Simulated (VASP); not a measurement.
# PtSe2 in VASP: a series of runs

The runs below take PtSe2 through single point, with PBE+D3(BJ).

Program: VASP 6.6.1. These are calculated values, not measurements. Logs are shortened: lines on timing, memory, paths and dates and some standing lists are left out, and cuts for length are marked.

**1. The cell of the first run**

The cell holds a slab with vacuum, 3 atoms: a = 3.706 Å, b = 3.706 Å, c = 22.800 Å, α = 90.00°, β = 90.00°, γ = 120.00°.

**2. Single point, PBE+D3(BJ)**

File INCAR:

```
PREC = Accurate
ENCUT = 400
EDIFF = 1E-6
ISMEAR = 0
SIGMA = 0.05
LREAL = F
LASPH = T
NELM = 120
ALGO = Normal
ISIF = 2
LWAVE = F
LCHARG = F
LDIPOL = T
IDIPOL = 3
DIPOL = 0.5 0.5 0.255
GGA = PE
IVDW = 12
NBANDS = 18
GGA_COMPAT = F
NELMDL = -8
```

File KPOINTS:

```
Automatic mesh
0
Gamma
  9 9 1
```

File POSCAR:

```
PtSe2
1.0
    3.7061792354      0.0000000000      0.0000000000
   -1.8530896177      3.2096453688      0.0000000000
    0.0000000000      0.0000000000     22.8002039936
Pt Se
1 2
Direct
    0.0000000000      0.0000000000      0.2554824071
    0.3333333333      0.6666666667      0.3135981590
    0.6666666667      0.3333333333      0.1973666552
```

Potentials or basis: VASP PAW PBE potentials, release 64 (Pt, Se).

Command:

```console
$ cat potpaw_PBE.64/Pt/POTCAR potpaw_PBE.64/Se/POTCAR > POTCAR
$ mpirun -np 1 vasp_std > vasp.out
```

OUTCAR:

```text
PREC = Accurate
   ENCUT = 400
   EDIFF = 1E-6
   ISMEAR = 0
   LREAL = F
   LASPH = T
   NELM = 120
   ISIF = 2
   GGA = PE
   IVDW = 12
   NELMDL = -8
 IVDW          = 12

 ion  position               nearest neighbor table
   1  0.000  0.000  0.255-   3 2.52   2 2.52   3 2.52   2 2.52   3 2.52   2 2.52
   2  0.333  0.667  0.314-   1 2.52   1 2.52   1 2.52
   3  0.667  0.333  0.197-   1 2.52   1 2.52   1 2.52

  LATTYP: Found a hexagonal cell.
 ALAT       =     3.7061792354
 C/A-ratio  =     6.1519431591

  Lattice vectors:

 A1 = (   3.7061792354,   0.0000000000,   0.0000000000)
 A2 = (  -1.8530896177,   3.2096453688,   0.0000000000)
 A3 = (   0.0000000000,   0.0000000000,  22.8002039936)

Analysis of symmetry for initial positions (statically):
=====================================================================
 Subroutine PRICEL returns:
 Original cell was already a primitive cell.

 Routine SETGRP: Setting up the symmetry group for a
 hexagonal supercell.

 Subroutine GETGRP returns: Found 12 space group operations
 (whereof  6 operations were pure point group operations)
 out of a pool of 24 trial point group operations.

The static configuration has the point symmetry C_3v.
 The point group associated with its full space group is D_3d.

Analysis of symmetry for dynamics (positions and initial velocities):
=====================================================================
 Subroutine PRICEL returns:
 Original cell was already a primitive cell.

 Routine SETGRP: Setting up the symmetry group for a
 hexagonal supercell.

 Subroutine GETGRP returns: Found 12 space group operations
 (whereof  6 operations were pure point group operations)
 out of a pool of 24 trial point group operations.

The dynamic configuration has the point symmetry C_3v.
 The point group associated with its full space group is D_3d.

 Subroutine INISYM returns: Found 12 space group operations
 (whereof  6 operations are pure point group operations),
 and found     1 'primitive' translations

----------------------------------------------------------------------------------------

                                     Primitive cell

  volume of cell :     271.2203

  direct lattice vectors                    reciprocal lattice vectors
     3.706179235  0.000000000  0.000000000     0.269819654  0.155780450  0.000000000
    -1.853089618  3.209645369  0.000000000     0.000000000  0.311560900  0.000000000
     0.000000000  0.000000000 22.800203994     0.000000000  0.000000000  0.043859257
[... 79 lines left out ...]
   ISIF   =      2    stress and relaxation
   ISYM   =      2    0-nonsym 1-usesym 2-fastsym
   POTIM  = 0.5000    time-step for ionic-motion
   TEBEG  =    0.0;   TEEND  =   0.0 temperature during run
   PSTRESS=    0.0 pullay stress
   NELECT =      22.0000    total number of electrons
   NUPDOWN=      -1.0000    fix difference up-down
   EMIN   =  10.00;   EMAX   =-10.00  energy-range for DOS
   EFERMI =   0.00;   METHOD = LEGACY
   ISMEAR =     0;   SIGMA  =   0.05  broadening in eV -4-tet -1-fermi 0-gaus
   EFERMI_NEDOS =   21; number of points for ismear=-14 and -15
   IALGO  =     38    algorithm
   IMIX   =      4    mixing-type and parameters
     AMIX     =   0.40;   BMIX     =  1.00
     AMIX_MAG =   1.60;   BMIX_MAG =  1.00
  volume/ion in A,a.u.               =      90.41       610.09
  Fermi-wavevector in a.u.,A,eV,Ry     =   0.708666  1.339185  6.832950  0.502208
  Thomas-Fermi vector in A             =   1.795042
   LORBIT       =      0    0 simple, 1 ext, 2 COOP (PROOUT), +10 PAW based schemes
   GGA     = PE    functional components
   LHFCALC =     F    Hartree Fock is set to
   AEXX    =    0.0000 exact exchange contribution
   IVDW    =    12    specifies the selected vdW correction
   LEPSILON=     F    determine dielectric tensor
   LRPA    =     F    only Hartree local field effects (RPA)
 non-spin polarized calculation
 Gauss-broadening in eV      SIGMA  =   0.05
  energy-cutoff  :      400.00
  volume of cell :      271.22
 maximum number of plane-waves:      4986
   NGX = 13   NGY = 13   NGZ = 75

 dipolmoment           0.000000      0.000000     -0.000306 electrons x Angstroem

 number of electron      21.9999997 magnetization

 dipolmoment           0.000000      0.000000      0.000001 electrons x Angstroem

 Free energy of the ion-electron system (eV)
  ---------------------------------------------------
  ext. energy  EPLUGINS =         0.00000000
  ---------------------------------------------------
  free energy    TOTEN  =       -14.28631718 eV

  energy without entropy =      -14.28631718  energy(sigma->0) =      -14.28631718

 E-fermi :  -2.8850     XC(G=0):  -2.9721

 val. band max:       -3.1625238953   @ k =   0.0000   0.0000   0.0000
 cond. band min:      -1.8116658169   @ k =   0.2222  -0.0000   0.0000
 fundamental gap:      1.3508580784
 Fermi energy:        -2.8850349683

 k-point     1 :       0.0000    0.0000    0.0000
  band No.  band energies     occupation
      1     -17.2097      2.00000
      2     -15.4460      2.00000
      3      -8.3179      2.00000
      4      -8.2570      2.00000
      5      -8.2570      2.00000
      6      -6.0447      2.00000
[... 229 lines left out ...]
      5      -8.0735      2.00000
      6      -6.6412      2.00000
[... 10 lines left out ...]
     17       5.6123      0.00000
     18       5.8489      0.00000

------------------------ aborting loop because EDIFF is reached ----------------------------------------

 vacuum level on the upper side and lower side of the slab       (xc-potential included)        -0.008        -0.007

 Edisp (eV)   -0.89665

 E8    (eV) :    -0.4117

  FORCE on cell =-STRESS in cart. coord.  units (eV):
  Direction    XX          YY          ZZ          XY          YZ          ZX
  --------------------------------------------------------------------------------------
  -------------------------------------------------------------------------------------
  Total      -0.02012    -0.02012    -0.03223     0.00000    -0.00000     0.00000
  in kB      -0.11885    -0.11885    -0.19039     0.00000    -0.00000     0.00000
  external pressure =       -0.14 kB  Pullay stress =        0.00 kB

 VOLUME and BASIS-vectors are now :
 -----------------------------------------------------------------------------
  energy-cutoff  :      400.00
  volume of cell :      271.22
      direct lattice vectors                 reciprocal lattice vectors
     3.706179235  0.000000000  0.000000000     0.269819654  0.155780450  0.000000000
    -1.853089618  3.209645369  0.000000000     0.000000000  0.311560900  0.000000000
     0.000000000  0.000000000 22.800203994     0.000000000  0.000000000  0.043859257

 POSITION                                       TOTAL-FORCE (eV/Angst)
 -----------------------------------------------------------------------------------
      0.00000      0.00000      5.82505        -0.000000     -0.000000     -0.000000
     -0.00000      2.13976      7.15010        -0.000000      0.000000     -0.000338
      1.85309      1.06988      4.50000         0.000000      0.000000      0.000338
 -----------------------------------------------------------------------------------
    total drift:                               -0.000000     -0.000000     -0.000023

  FREE ENERGIE OF THE ION-ELECTRON SYSTEM (eV)
  ---------------------------------------------------
  free  energy   TOTEN  =       -15.1829633040 eV

  energy  without entropy=      -15.1829633040  energy(sigma->0) =      -15.18296330

 vacuum level on the upper side and lower side of the slab         2.480         2.480
```

OSZICAR:

```text
N       E                     dE             d eps       ncg     rms          rms(c)
DAV:   1     0.150935669807E+03    0.15094E+03   -0.65066E+03   432   0.725E+02
DAV:   2     0.974812778168E+00   -0.14996E+03   -0.14123E+03   626   0.152E+02
DAV:   3    -0.148685841778E+02   -0.15843E+02   -0.15741E+02   536   0.597E+01
[... 18 lines left out ...]
DAV:  22    -0.142863019931E+02   -0.78913E-05   -0.42006E-07   466   0.336E-03    0.109E-03
DAV:  23    -0.142863116091E+02   -0.96161E-05   -0.46216E-07   434   0.277E-03    0.350E-03
DAV:  24    -0.142863155430E+02   -0.39339E-05   -0.19773E-07   432   0.198E-03    0.648E-04
DAV:  25    -0.142863168532E+02   -0.13102E-05   -0.12487E-07   454   0.157E-03    0.168E-03
DAV:  26    -0.142863171818E+02   -0.32866E-06   -0.24364E-08   436   0.778E-04
   1 F= -.15182963E+02 E0= -.15182963E+02  d E =-.637310E-16
```

stdout:

```text
POSCAR found type information on POSCAR PtSe
 POSCAR found :  2 types and       3 ions
 scaLAPACK will be used
 LDA part: xc-table for (Slater+PW92), standard interpolation
 POSCAR, INCAR and KPOINTS ok, starting setup
 FFT: planning ... GRIDC
 FFT: planning ... GRID_SOFT
 FFT: planning ... GRID
 WAVECAR not read
 entering main loop
```

Run time: 72 s. Hardware: 1 thread of Intel Xeon (Emerald Rapids), shared host; peak memory 0.28 GiB.

Results:

```yaml
Free_energy: -15.1830 eV
Band_gap_on_the_k_mesh: 1.35 eV (least direct gap 1.58 eV)
Dispersion_energy_per_atom: -0.299 eV
```

Levels at points of the mesh, in eV from the valence-band top:
| k point | band 7 | band 8 | band 9 | band 10 | band 11 | band 12 | band 13 | band 14 | band 15 | band 16 |
| --- | --- | --- | --- | --- | --- | --- | --- | --- | --- | --- |
| (0.00, 0.00, 0.00) | -2.88 | -1.31 | -0.68 | 0.00 | 0.00 | 2.96 | 2.96 | 4.50 | 5.21 | 5.59 |

Caveat: spin-orbit coupling is left out, which moves the levels of the heavy elements.

**3. Single point, PBE+D3(BJ)**

File INCAR:

```
PREC     = Accurate       # precision mode
ENCUT    = 400            # plane-wave cutoff, eV
EDIFF    = 1E-6           # SCF threshold, eV
ISMEAR   = 0              # smearing method
SIGMA    = 0.05           # smearing width, eV
LREAL    = F              # projectors in reciprocal space
LASPH    = T              # aspherical terms in the spheres
NELM     = 120            # most SCF steps
ALGO     = Normal         # electronic algorithm
ISIF     = 2              # what is computed and relaxed
LWAVE    = F              # write WAVECAR
LCHARG   = T              # write CHGCAR
LDIPOL   = T            
IDIPOL   = 3            
DIPOL    = 0.5 0.5 0.255
GGA      = PE             # functional
IVDW     = 12             # dispersion correction
LELF     = T              # ELF
LVHAR    = T            
LVACPOTAV= T            
NBANDS   = 18             # bands
ISYM     = 0            
GGA_COMPAT= F            
NELMDL   = -8
```

KPOINTS is that of step 2.

POSCAR is that of step 2.

Potentials or basis: VASP PAW PBE potentials, release 64 (Pt, Se).

Command:

```console
$ cat potpaw_PBE.64/Pt/POTCAR potpaw_PBE.64/Se/POTCAR > POTCAR
$ mpirun -np 1 vasp_std > vasp.out
```

OUTCAR:

```text
PREC = Accurate
   ENCUT = 400
   EDIFF = 1E-6
   ISMEAR = 0
   LREAL = F
   LASPH = T
   NELM = 120
   ISIF = 2
   GGA = PE
   IVDW = 12
   ISYM = 0
   NELMDL = -8
 IVDW          = 12

 ion  position               nearest neighbor table
   1  0.000  0.000  0.255-   3 2.52   2 2.52   3 2.52   2 2.52   3 2.52   2 2.52
   2  0.333  0.667  0.314-   1 2.52   1 2.52   1 2.52
   3  0.667  0.333  0.197-   1 2.52   1 2.52   1 2.52

IMPORTANT INFORMATION: All symmetrisations will be switched off!
NOSYMM: (Re-)initialisation of all symmetry stuff for point group C_1.

----------------------------------------------------------------------------------------

                                     Primitive cell

  volume of cell :     271.2203

  direct lattice vectors                    reciprocal lattice vectors
     3.706179235  0.000000000  0.000000000     0.269819654  0.155780450  0.000000000
    -1.853089618  3.209645369  0.000000000     0.000000000  0.311560900  0.000000000
     0.000000000  0.000000000 22.800203994     0.000000000  0.000000000  0.043859257

  length of vectors
     3.706179235  3.706179235 22.800203994     0.311560900  0.311560900  0.043859257

[... 137 lines left out ...]
 cond. band min:      -1.8117076846   @ k =  -0.2222   0.2222   0.0000
 fundamental gap:      1.3508767362
 Fermi energy:        -2.8850480898

 k-point     1 :       0.0000    0.0000    0.0000
  band No.  band energies     occupation
      1     -17.2098      2.00000
      2     -15.4461      2.00000
      3      -8.3179      2.00000
      4      -8.2571      2.00000
      5      -8.2571      2.00000
      6      -6.0448      2.00000
[... 481 lines left out ...]
      5      -7.4847      2.00000
      6      -6.8636      2.00000
[... 10 lines left out ...]
     17       4.5187      0.00000
     18       5.0287      0.00000

 [... further k-points ...]

------------------------ aborting loop because EDIFF is reached ----------------------------------------

 Edisp (eV)   -0.89665

 E8    (eV) :    -0.4117

  FORCE on cell =-STRESS in cart. coord.  units (eV):
  Direction    XX          YY          ZZ          XY          YZ          ZX
  --------------------------------------------------------------------------------------
  -------------------------------------------------------------------------------------
  Total      -0.01954    -0.01954    -0.03139     0.00000     0.00000    -0.00000
  in kB      -0.11542    -0.11542    -0.18545     0.00001     0.00000    -0.00000
  external pressure =       -0.14 kB  Pullay stress =        0.00 kB

 VOLUME and BASIS-vectors are now :
 -----------------------------------------------------------------------------
  energy-cutoff  :      400.00
  volume of cell :      271.22
      direct lattice vectors                 reciprocal lattice vectors
     3.706179235  0.000000000  0.000000000     0.269819654  0.155780450  0.000000000
    -1.853089618  3.209645369  0.000000000     0.000000000  0.311560900  0.000000000
     0.000000000  0.000000000 22.800203994     0.000000000  0.000000000  0.043859257

 POSITION                                       TOTAL-FORCE (eV/Angst)
 -----------------------------------------------------------------------------------
      0.00000      0.00000      5.82505        -0.000000     -0.000000     -0.000235
     -0.00000      2.13976      7.15010        -0.000000      0.000000     -0.000220
      1.85309      1.06988      4.50000         0.000000     -0.000000      0.000455
 -----------------------------------------------------------------------------------
    total drift:                               -0.000000     -0.000000      0.000079

  FREE ENERGIE OF THE ION-ELECTRON SYSTEM (eV)
  ---------------------------------------------------
  free  energy   TOTEN  =       -15.1829633747 eV

  energy  without entropy=      -15.1829633747  energy(sigma->0) =      -15.18296337

 vacuum level on the upper side and lower side of the slab         2.489         2.489
```

OSZICAR:

```text
N       E                     dE             d eps       ncg     rms          rms(c)
DAV:   1     0.149535201717E+03    0.14954E+03   -0.63763E+03  1476   0.719E+02
DAV:   2     0.519656307989E+00   -0.14902E+03   -0.14101E+03  2138   0.155E+02
DAV:   3    -0.148870744178E+02   -0.15407E+02   -0.15307E+02  1824   0.595E+01
[... 19 lines left out ...]
DAV:  23    -0.142863093265E+02   -0.11384E-04   -0.71372E-07  1448   0.380E-03    0.866E-04
DAV:  24    -0.142863131031E+02   -0.37766E-05   -0.87027E-08  1636   0.141E-03    0.729E-04
DAV:  25    -0.142863158037E+02   -0.27006E-05   -0.42718E-08  1402   0.101E-03    0.758E-04
DAV:  26    -0.142863170299E+02   -0.12261E-05   -0.90813E-08  1458   0.139E-03    0.131E-03
DAV:  27    -0.142863172525E+02   -0.22261E-06   -0.28204E-08  1588   0.811E-04
   1 F= -.15182963E+02 E0= -.15182963E+02  d E =-.630731E-16
```

stdout:

```text
POSCAR found type information on POSCAR PtSe
 POSCAR found :  2 types and       3 ions
 scaLAPACK will be used
 LDA part: xc-table for (Slater+PW92), standard interpolation
 POSCAR, INCAR and KPOINTS ok, starting setup
 FFT: planning ... GRIDC
 FFT: planning ... GRID_SOFT
 FFT: planning ... GRID
 WAVECAR not read
 entering main loop
 -----------------------------------------------------------------------------
|                                                                             |
|           W    W    AA    RRRRR   N    N  II  N    N   GGGG   !!!           |
|           W    W   A  A   R    R  NN   N  II  NN   N  G    G  !!!           |
|           W    W  A    A  R    R  N N  N  II  N N  N  G       !!!           |
|           W WW W  AAAAAA  RRRRR   N  N N  II  N  N N  G  GGG   !            |
|           WW  WW  A    A  R   R   N   NN  II  N   NN  G    G                |
|           W    W  A    A  R    R  N    N  II  N    N   GGGG   !!!           |
|                                                                             |
|     Did not find any points to average over, which means that no vacuum     |
|     field-free region was found. Please increase the size of  your cell     |
|     in the dimension of the dipole correction to obtain accurate            |
|     workfunction values.                                                    |
|                                                                             |
 -----------------------------------------------------------------------------
```

Run time: 3.4 min. Hardware: 1 thread of Intel Xeon (Emerald Rapids), shared host; peak memory 0.36 GiB.

Results:

```
Free energy                : -15.1830 eV
Band gap on the k mesh     : 1.35 eV (least direct gap 1.58 eV)
Dispersion energy per atom : -0.299 eV
```

Caveat: spin-orbit coupling is left out, which moves the levels of the heavy elements.

**4. Single point, PBE+D3(BJ)**

File INCAR:

```
SYSTEM = PtSe2
PREC = Accurate
ENCUT = 400
EDIFF = 1E-6
ISMEAR = 0
SIGMA = 0.05
LREAL = .FALSE.
LASPH = .TRUE.
NELM = 120
ALGO = Normal
ISIF = 2
LWAVE = .FALSE.
LCHARG = .TRUE.
LDIPOL = .TRUE.
IDIPOL = 3
DIPOL = 0.5 0.5 0.255
GGA = PE
IVDW = 12
LELF = .TRUE.
LVHAR = .TRUE.
LVACPOTAV = .TRUE.
NBANDS = 18
GGA_COMPAT = .FALSE.
NELMDL = -8
```

File KPOINTS:

```
regular mesh
0
G
  9 9 1
  0 0 0
```

File POSCAR:

```
PtSe2
1.0
    3.7061791855      0.0000000000      0.0000000000
   -1.8530895928      3.2096453256      0.0000000000
    0.0000000000      0.0000000000     22.8002038144
Pt Se
1 2
Direct
    0.0000000000      0.0000000000      0.2554824071
    0.3333333333      0.6666666667      0.3135981575
    0.6666666667      0.3333333333      0.1973666567
```

Command:

```console
$ cat potpaw_PBE.64/Pt/POTCAR potpaw_PBE.64/Se/POTCAR > POTCAR
$ mpirun -np 1 vasp_std > vasp.out
```

Run time: 1.7 min. Hardware: 1 thread of Intel Xeon 8481C, shared host; peak memory 0.28 GiB.

Results (log left out):

```yaml
Free_energy: -15.1830 eV
Band_gap_on_the_k_mesh: 1.35 eV (least direct gap 1.58 eV)
Dispersion_energy_per_atom: -0.299 eV
```

Levels at points of the mesh, in eV from the valence-band top:
```
           k point  band 7  band 8  band 9  band 10  band 11  band 12  band 13  band 14  band 15  band 16
(0.00, 0.00, 0.00)   -2.88   -1.31   -0.68     0.00     0.00     2.96     2.96     4.50     5.21     5.59
```

Caveat: spin-orbit coupling is left out, which moves the levels of the heavy elements.
